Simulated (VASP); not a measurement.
# NbC (Fm-3m) in VASP: single point with r2SCAN+D4

Aim: the single point of NbC with r2SCAN+D4.

Program: VASP 6.6.1. These are calculated values, not measurements. Logs are shortened: lines on timing, memory, paths and dates and some standing lists are left out, and cuts for length are marked.

**1. The cell of the first run**

Symmetry: Fm-3m, No. 225, cubic system. Conventional cell: a = 4.469 Å, b = 4.469 Å, c = 4.469 Å, α = 90.00°, β = 90.00°, γ = 90.00°. Nb (site symmetry m-3m) has 6 C at 2.23 Å within 3.0 Å. C (site symmetry m-3m) has 6 Nb at 2.23 Å within 3.0 Å.

**2. Single point, r2SCAN+D4**

The input, POSCAR:

```
NbC
1.0
    0.0000000000      2.2345500000      2.2345500000
    2.2345500000      0.0000000000      2.2345500000
    2.2345500000      2.2345500000      0.0000000000
Nb C
1 1
Direct
    0.0000000000      0.0000000000      0.0000000000
    0.5000000000      0.5000000000      0.5000000000
```

The input, INCAR.step1:

```
SYSTEM = NbC
PREC = Accurate
ENCUT = 660
ISMEAR = 1
SIGMA = 0.05
LREAL = .FALSE.
LASPH = .TRUE.
NELM = 120
NBANDS = 16
GGA = PE
ALGO = Normal
EDIFF = 1E-5
LWAVE = .TRUE.
LCHARG = .FALSE.
GGA_COMPAT = .FALSE.
```

The input, INCAR.step2:

```
SYSTEM = NbC
PREC = Accurate
ENCUT = 660
EDIFF = 1E-6
ISMEAR = 1
SIGMA = 0.05
LREAL = .FALSE.
LASPH = .TRUE.
NELM = 120
ALGO = Normal
ISIF = 2
LWAVE = .FALSE.
LCHARG = .FALSE.
METAGGA = R2SCAN
LMIXTAU = .TRUE.
IVDW = 13
VDW_S6 = 1.0
VDW_S8 = 0.6018749
VDW_A1 = 0.51559235
VDW_A2 = 5.77342911
NBANDS = 16
ISTART = 1
GGA_COMPAT = .FALSE.
```

The input, KPOINTS:

```
Automatic mesh
0
G
  12 12 12
  0 0 0
```

Potentials or basis: VASP PAW PBE potentials, release 64 (Nb_sv, C).

Started as:

```sh
$ cat potpaw_PBE.64/Nb_sv/POTCAR potpaw_PBE.64/C/POTCAR > POTCAR
$ cp INCAR.step1 INCAR
$ mpirun -np 1 vasp_std > vasp.out
$ cp INCAR.step2 INCAR
$ mpirun -np 1 vasp_std > vasp.out
```

OUTCAR:

```text
SYSTEM = NbC
   PREC = Accurate
   ENCUT = 660
   EDIFF = 1E-6
   ISMEAR = 1
   LREAL = .FALSE.
   LASPH = .TRUE.
   NELM = 120
   ISIF = 2
   METAGGA = R2SCAN
   IVDW = 13
   ISTART = 1

 ion  position               nearest neighbor table
   1  0.000  0.000  0.000-   2 2.23   2 2.23   2 2.23   2 2.23   2 2.23   2 2.23
   2  0.500  0.500  0.500-   1 2.23   1 2.23   1 2.23   1 2.23   1 2.23   1 2.23

  LATTYP: Found a face centered cubic cell.
 ALAT       =     4.4691000000

  Lattice vectors:

 A1 = (   0.0000000000,   2.2345500000,   2.2345500000)
 A2 = (   2.2345500000,   0.0000000000,   2.2345500000)
 A3 = (   2.2345500000,   2.2345500000,   0.0000000000)

Analysis of symmetry for initial positions (statically):
=====================================================================
 Subroutine PRICEL returns:
 Original cell was already a primitive cell.

 Routine SETGRP: Setting up the symmetry group for a
 face centered cubic supercell.

 Subroutine GETGRP returns: Found 48 space group operations
 (whereof 48 operations were pure point group operations)
 out of a pool of 48 trial point group operations.

The static configuration has the point symmetry O_h .

Analysis of symmetry for dynamics (positions and initial velocities):
=====================================================================
 Subroutine PRICEL returns:
 Original cell was already a primitive cell.

 Routine SETGRP: Setting up the symmetry group for a
 face centered cubic supercell.

 Subroutine GETGRP returns: Found 48 space group operations
 (whereof 48 operations were pure point group operations)
 out of a pool of 48 trial point group operations.

The dynamic configuration has the point symmetry O_h .

 Subroutine INISYM returns: Found 48 space group operations
 (whereof 48 operations are pure point group operations),
 and found     1 'primitive' translations

----------------------------------------------------------------------------------------

                                     Primitive cell

  volume of cell :      22.3152

  direct lattice vectors                    reciprocal lattice vectors
     0.000000000  2.234550000  2.234550000    -0.223758699  0.223758699  0.223758699
     2.234550000  0.000000000  2.234550000     0.223758699 -0.223758699  0.223758699
     2.234550000  2.234550000  0.000000000     0.223758699  0.223758699 -0.223758699

  length of vectors
     3.160130916  3.160130916  3.160130916     0.387561435  0.387561435  0.387561435

  position of ions in fractional coordinates (direct lattice)
     0.000000000  0.000000000  0.000000000
     0.500000000  0.500000000  0.500000000

  ion indices of the primitive-cell ions
   primitive index   ion index
                 1           1
                 2           2

----------------------------------------------------------------------------------------

 KPOINTS: Automatic mesh

Automatic generation of k-mesh.
 Grid dimensions read from file:
 generate k-points for:   12   12   12

 Generating k-lattice:

  Cartesian coordinates                     Fractional coordinates (reciprocal lattice)
    -0.018646558  0.018646558  0.018646558     0.083333333  0.000000000  0.000000000
     0.018646558 -0.018646558  0.018646558     0.000000000  0.083333333  0.000000000
     0.018646558  0.018646558 -0.018646558     0.000000000  0.000000000  0.083333333

  Length of vectors
     0.032296786  0.032296786  0.032296786

  Shift w.r.t. Gamma in fractional coordinates (k-lattice)
     0.000000000  0.000000000  0.000000000

 Subroutine IBZKPT returns following result:
 ===========================================

 Found     72 irreducible k-points:

 Following reciprocal coordinates:
            Coordinates               Weight
  0.000000  0.000000  0.000000      1.000000
  0.083333  0.000000  0.000000      8.000000
  0.166667  0.000000  0.000000      8.000000
  0.250000  0.000000  0.000000      8.000000
  0.333333  0.000000  0.000000      8.000000
  0.416667  0.000000  0.000000      8.000000
[... 16 lines left out ...]
  0.500000  0.166667  0.000000     24.000000
 -0.416667  0.166667  0.000000     24.000000
 [... further k-points ...]
   k-points           NKPTS =     72   k-points in BZ     NKDIM =     72   number of bands    NBANDS=     16
   number of dos      NEDOS =    301   number of ions     NIONS =      2
   total plane-waves  NPLWV =  21952
   dimension x,y,z NGX =    28 NGY =   28 NGZ =   28
   dimension x,y,z NGXF=    56 NGYF=   56 NGZF=   56
   ions per type =               1   1
   NGX,Y,Z   is equivalent  to a cutoff of  14.73, 14.73, 14.73 a.u.
   NGXF,Y,Z  is equivalent  to a cutoff of  29.46, 29.46, 29.46 a.u.
 SYSTEM =  NbC
   PREC   = accura    normal or accurate (medium, high low for compatibility)
   ISTART =      1    job   : 0-new  1-cont  2-samecut
   ICHARG =      0    charge: 1-file 2-atom 10-const
   ISPIN  =      1    spin polarized calculation?
   LNONCOLLINEAR =      F non collinear calculations
   LSORBIT =      F    spin-orbit coupling
   LASPH  =      T    aspherical Exc in radial PAW
   ENCUT  =  660.0 eV  48.51 Ry    6.96 a.u.   6.62  6.62  6.62*2*pi/ulx,y,z
   NELM   =    120;   NELMIN=  2; NELMDL=  0     # of ELM steps
   EDIFF  = 0.1E-05   stopping-criterion for ELM
   LREAL  =      F    real-space projection
   EDIFFG = 0.1E-04   stopping-criterion for IOM
   NSW    =      0    number of steps for IOM
   IBRION =     -1    ionic relax: 0-MD 1-quasi-New 2-CG
   NFREE  =      0    steps in history (QN), initial steepest desc. (CG)
   ISIF   =      2    stress and relaxation
   ISYM   =      2    0-nonsym 1-usesym 2-fastsym
   POTIM  = 0.5000    time-step for ionic-motion
   TEBEG  =    0.0;   TEEND  =   0.0 temperature during run
   PSTRESS=    0.0 pullay stress
   NELECT =      17.0000    total number of electrons
   NUPDOWN=      -1.0000    fix difference up-down
   EMIN   =  10.00;   EMAX   =-10.00  energy-range for DOS
   EFERMI =   0.00;   METHOD = LEGACY
   ISMEAR =     1;   SIGMA  =   0.05  broadening in eV -4-tet -1-fermi 0-gaus
   EFERMI_NEDOS =   21; number of points for ismear=-14 and -15
   IALGO  =     38    algorithm
   IMIX   =      4    mixing-type and parameters
     AMIX     =   0.40;   BMIX     =  1.00
     AMIX_MAG =   1.60;   BMIX_MAG =  1.00
  volume/ion in A,a.u.               =      11.16        75.30
  Fermi-wavevector in a.u.,A,eV,Ry     =   1.495172  2.825465 30.416346  2.235538
  Thomas-Fermi vector in A             =   2.607351
   LORBIT       =      0    0 simple, 1 ext, 2 COOP (PROOUT), +10 PAW based schemes
   METAGGA = R2SCAN    functional components
   LHFCALC =     F    Hartree Fock is set to
   AEXX    =    0.0000 exact exchange contribution
   IVDW    =    13    specifies the selected vdW correction
   LEPSILON=     F    determine dielectric tensor
   LRPA    =     F    only Hartree local field effects (RPA)
 non-spin polarized calculation
 Methfessel and Paxton  Order N= 1 SIGMA  =   0.05
  energy-cutoff  :      660.00
  volume of cell :       22.32
 maximum number of plane-waves:       881
   NGX = 13   NGY = 13   NGZ = 13

 number of electron      17.0000001 magnetization

 Free energy of the ion-electron system (eV)
  ---------------------------------------------------
  ext. energy  EPLUGINS =         0.00000000
  ---------------------------------------------------
  free energy    TOTEN  =       -36.06541787 eV

  energy without entropy =      -36.06512116  energy(sigma->0) =      -36.06531897

 E-fermi :  12.7469     XC(G=0): -14.0805

 val. band max:       12.7366050018   @ k =  -0.4167   0.3333   0.0833
 cond. band min:      12.7627139414   @ k =  -0.3333   0.4167   0.0833
 fundamental gap:      0.0261089396
 Fermi energy:        12.7469471126

 k-point     1 :       0.0000    0.0000    0.0000
  band No.  band energies     occupation
      1     -45.0052      2.00000
      2     -19.9794      2.00000
      3     -19.9794      2.00000
      4     -19.9794      2.00000
      5      -1.6284      2.00000
      6      11.3797      2.00000
[... 8 lines left out ...]
     15      23.4018      0.00000
     16      35.5771      0.00000

 k-point     2 :       0.0833    0.0000    0.0000
  band No.  band energies     occupation
      1     -44.9976      2.00000
      2     -20.0431      2.00000
      3     -19.9851      2.00000
      4     -19.9851      2.00000
      5      -1.4468      2.00000
      6      10.5550      2.00000
[... 8 lines left out ...]
     15      23.8276      0.00000
     16      34.3664      0.00000

 k-point     3 :       0.1667    0.0000    0.0000
  band No.  band energies     occupation
      1     -44.9766      2.00000
      2     -20.2137      2.00000
      3     -20.0005      2.00000
      4     -20.0005      2.00000
      5      -0.9315      2.00000
      6       9.1931      2.00000
[... 8 lines left out ...]
     15      24.8767      0.00000
     16      32.4893      0.00000

 k-point     4 :       0.2500    0.0000    0.0000
  band No.  band energies     occupation
      1     -44.9479      2.00000
      2     -20.4398      2.00000
      3     -20.0214      2.00000
      4     -20.0214      2.00000
      5      -0.1612      2.00000
      6       7.7677      2.00000
[... 8 lines left out ...]
     15      25.9839      0.00000
     16      30.5769      0.00000

 k-point     5 :       0.3333    0.0000    0.0000
  band No.  band energies     occupation
      1     -44.9190      2.00000
      2     -20.6585      2.00000
      3     -20.0422      2.00000
      4     -20.0422      2.00000
      5       0.7508      2.00000
      6       6.4310      2.00000
[... 8 lines left out ...]
     15      27.1628      0.00000
     16      28.2772      0.00000

 k-point     6 :       0.4167    0.0000    0.0000
  band No.  band energies     occupation
      1     -44.8977      2.00000
      2     -20.8144      2.00000
      3     -20.0574      2.00000
      4     -20.0573      2.00000
      5       1.6375      2.00000
      6       5.3172      2.00000
[... 8 lines left out ...]
     15      26.5180      0.00000
     16      26.5180      0.00000

 k-point     7 :       0.5000    0.0000    0.0000
  band No.  band energies     occupation
      1     -44.8899      2.00000
      2     -20.8706      2.00000
      3     -20.0629      2.00000
      4     -20.0629      2.00000
      5       2.0911      2.00000
      6       4.7934      2.00000
[... 8 lines left out ...]
     15      25.8020      0.00000
     16      25.8020      0.00000

 k-point     8 :       0.0833    0.0833    0.0000
  band No.  band energies     occupation
      1     -44.9950      2.00000
      2     -20.0384      2.00000
      3     -19.9998      2.00000
      4     -19.9998      2.00000
      5      -1.3918      2.00000
      6      10.1660      2.00000
[... 8 lines left out ...]
     15      23.9725      0.00000
     16      34.0798      0.00000

 k-point     9 :       0.1667    0.0833    0.0000
  band No.  band energies     occupation
      1     -44.9785      2.00000
      2     -20.1650      2.00000
      3     -20.0230      2.00000
      4     -20.0087      2.00000
      5      -1.0051      2.00000
      6       8.9562      2.00000
[... 8 lines left out ...]
     15      24.8304      0.00000
     16      32.3684      0.00000
[... 172 lines left out ...]
 k-point    19 :       0.1667    0.1667    0.0000
  band No.  band energies     occupation
      1     -44.9672      2.00000
      2     -20.1934      2.00000
      3     -20.0552      2.00000
      4     -20.0552      2.00000
      5      -0.7946      2.00000
      6       8.1415      2.00000
[... 8 lines left out ...]
     15      25.4728      0.00000
     16      31.7877      0.00000

 k-point    20 :       0.2500    0.1667    0.0000
  band No.  band energies     occupation
      1     -44.9455      2.00000
      2     -20.3367      2.00000
      3     -20.0885      2.00000
      4     -20.0795      2.00000
      5      -0.3515      2.00000
      6       7.3745      2.00000
[... 8 lines left out ...]
     15      26.4103      0.00000
     16      30.2103      0.00000

 k-point    21 :       0.3333    0.1667    0.0000
  band No.  band energies     occupation
      1     -44.9192      2.00000
      2     -20.5187      2.00000
      3     -20.1138      2.00000
      4     -20.1098      2.00000
      5       0.2314      2.00000
      6       6.7454      2.00000
[... 8 lines left out ...]
     15      26.9124      0.00000
     16      28.8734      0.00000

 k-point    22 :       0.4167    0.1667    0.0000
  band No.  band energies     occupation
      1     -44.8954      2.00000
      2     -20.6770      2.00000
      3     -20.1518      2.00000
      4     -20.1246      2.00000
      5       0.8365      2.00000
      6       6.1985      2.00000
[... 8 lines left out ...]
     15      27.0119      0.00000
     16      27.8068      0.00000

 k-point    23 :       0.5000    0.1667    0.0000
  band No.  band energies     occupation
      1     -44.8805      2.00000
      2     -20.7711      2.00000
      3     -20.1949      2.00000
      4     -20.1180      2.00000
      5       1.3229      2.00000
      6       5.7193      2.00000
[... 8 lines left out ...]
     15      26.6220      0.00000
     16      27.3423      0.00000

 k-point    24 :      -0.4167    0.1667    0.0000
  band No.  band energies     occupation
      1     -44.8786      2.00000
      2     -20.7804      2.00000
      3     -20.2256      2.00000
      4     -20.0959      2.00000
      5       1.5053      2.00000
      6       5.5065      2.00000
[... 8 lines left out ...]
     15      26.2407      0.00000
     16      27.6678      0.00000

 [... further k-points ...]

------------------------ aborting loop because EDIFF is reached ----------------------------------------

  DFT-D4 for vdW energy calculation

  Edisp (eV):   -0.24394

  FORCE on cell =-STRESS in cart. coord.  units (eV):
  Direction    XX          YY          ZZ          XY          YZ          ZX
  --------------------------------------------------------------------------------------
  -------------------------------------------------------------------------------------
  Total       0.08134     0.08134     0.08134    -0.00000     0.00000    -0.00000
  in kB       5.84021     5.84021     5.84021    -0.00000     0.00000    -0.00000
  external pressure =        5.84 kB  Pullay stress =        0.00 kB

 VOLUME and BASIS-vectors are now :
 -----------------------------------------------------------------------------
  energy-cutoff  :      660.00
  volume of cell :       22.32
      direct lattice vectors                 reciprocal lattice vectors
     0.000000000  2.234550000  2.234550000    -0.223758699  0.223758699  0.223758699
     2.234550000  0.000000000  2.234550000     0.223758699 -0.223758699  0.223758699
     2.234550000  2.234550000  0.000000000     0.223758699  0.223758699 -0.223758699

 POSITION                                       TOTAL-FORCE (eV/Angst)
 -----------------------------------------------------------------------------------
      0.00000      0.00000      0.00000         0.000000      0.000000      0.000000
      2.23455      2.23455      2.23455        -0.000000     -0.000000     -0.000000
 -----------------------------------------------------------------------------------
    total drift:                               -0.000000      0.000000      0.000000

  FREE ENERGIE OF THE ION-ELECTRON SYSTEM (eV)
  ---------------------------------------------------
  free  energy   TOTEN  =       -36.3093541387 eV

  energy  without entropy=      -36.3090574266  energy(sigma->0) =      -36.30925523
```

Wall time 4 min (1 thread of Intel Xeon 8259CL, shared host); peak memory 0.19 GiB.

What came out:

```yaml
Free_energy: -36.3094 eV
Pressure: 0.6 GPa
Band_gap_on_the_k_mesh: zero (an odd number of electrons rules out a gap without spin polarisation)
Dispersion_energy_per_atom: -0.122 eV
```

Levels at points of the mesh, in eV from the Fermi level:
```csv
k point,band 6,band 7,band 8,band 9,band 10,band 11,band 12,band 13
"(0.00, 0.00, 0.00)",-1.37,-1.37,-1.37,-0.39,-0.39,-0.39,0.28,0.28
"(0.50, 0.00, 0.00)",-7.95,-5.51,-5.51,2.20,2.20,3.73,6.13,9.28
"(0.50, 0.50, 0.00)",-4.30,-4.17,-1.53,-1.53,1.96,3.32,3.32,6.61
```

Caveat: the PAW data sets were made with another functional, which shifts forces and pressure a little; an odd number of electrons without spin polarisation forces a metal; a magnetic or distorted state may lie lower.

The gap in the log of VASP goes by the Fermi energy; the results here count the filled bands.